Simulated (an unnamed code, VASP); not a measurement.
Two plane-wave programs on ZrB2

INCAR

```
PREC     = Accurate       # precision mode
ENCUT    = 600            # plane-wave cutoff, eV
EDIFF    = 1E-7           # SCF threshold, eV
ISMEAR   = -1             # smearing method
SIGMA    = 0.15           # smearing width, eV
LREAL    = F              # projectors in reciprocal space
LASPH    = T              # aspherical terms in the spheres
NELM     = 60             # most SCF steps
ALGO     = Normal         # electronic algorithm
ISIF     = 3              # what is computed and relaxed
LWAVE    = F              # write WAVECAR
LCHARG   = F              # write CHGCAR
GGA      = CA             # functional
IBRION   = 2              # ionic algorithm
NSW      = 80             # ionic steps
EDIFFG   = -0.001         # ionic threshold
```

KPOINTS

```
regular mesh
0
Gamma
  15 15 10
```

Contents of POSCAR:

```
ZrB2
1.0
    3.1336193989      0.0000000000      0.0000000000
   -1.5668096994      2.7137940052      0.0000000000
    0.0000000000      0.0000000000      3.4870609550
Zr B
1 2
Direct
    0.0000000000      0.0000000000      0.0000000000
    0.3333333333      0.6666666667      0.5000000000
    0.6666666667      0.3333333333      0.5000000000
```

Input for the unnamed code:

```yaml
crystal:
  lattice:
    - [3.1336193989, 0.0, 0.0]
    - [-1.5668096994, 2.7137940052, 0.0]
    - [0.0, 0.0, 3.487060955]
  atoms:
    - { symbol: Zr, position: [0.0, 0.0, 0.0] }
    - { symbol: B, position: [0.3333333333, 0.6666666667, 0.5] }
    - { symbol: B, position: [0.6666666667, 0.3333333333, 0.5] }
basis:
  ecutwfc: 420
kpoints:
  mp_grid: { grid: [15, 15, 10] }
hamiltonian:
  xc: lda
  pseudopotentials: { kind: paw, paw: { folder: soft_1 } }
scf:
  occupations: { method: fermi_dirac, width: 0.15 }
output:
  forces: true
  stress: true
  eigenvalues: true
relax:
  adjacent_minimum: "off"
  f_tol: 0.001
  max_steps: 60
  cell: { stress_tol: 0.01 }
```

Alike in both runs: task relaxation of cell and atoms; functional LDA; k mesh 15 × 15 × 10; occupations fermi-dirac, width 0.15 eV; no spin polarisation.

|  | VASP | unnamed code |
| --- | --- | --- |
| version | VASP 6.6.1 | unnamed code |
| potentials or method | VASP PAW LDA potentials, release 64 (Zr_sv, B) | scalar-relativistic, plane waves, PAW |
| plane-wave cutoff (eV) | 600 | 420 |
| valence electrons in the cell | 18 | 18 |

|  | VASP | unnamed code | unnamed code less VASP |
| --- | --- | --- | --- |
| gap on the k mesh at the Fermi level, each at its own relaxed structure (eV) | none | none | - |
| relaxed volume (Å³/atom) | 9.90 | 9.89 | -0.017 |
| relaxed length of the cell vector where the two differ most in proportion (Å) | 3.491 | 3.489 | -0.0024 |

The unnamed code warns that its potentials were made for another functional, while VASP's fit it. LDA's correlation is that of Perdew and Zunger in VASP and of Perdew and Wang (1992) in the unnamed code. A gap of «none» marks a metal or a gap that the smearing closes.

Cost of the runs:

- unnamed code: 5.2 s of wall time on 4 threads of an Arm Neoverse V1, started by `dft run input.yaml --threads 4 --pin off --max-ram 10240MiB --backend cpu --events-out ev --progress --plain --runs-dir out`.

Each time is that of a single run on a shared host, so it is rough. The unnamed code's time covers its whole relaxation, of 4 steps. The unnamed code was a development build. These times show the scale of the cost.
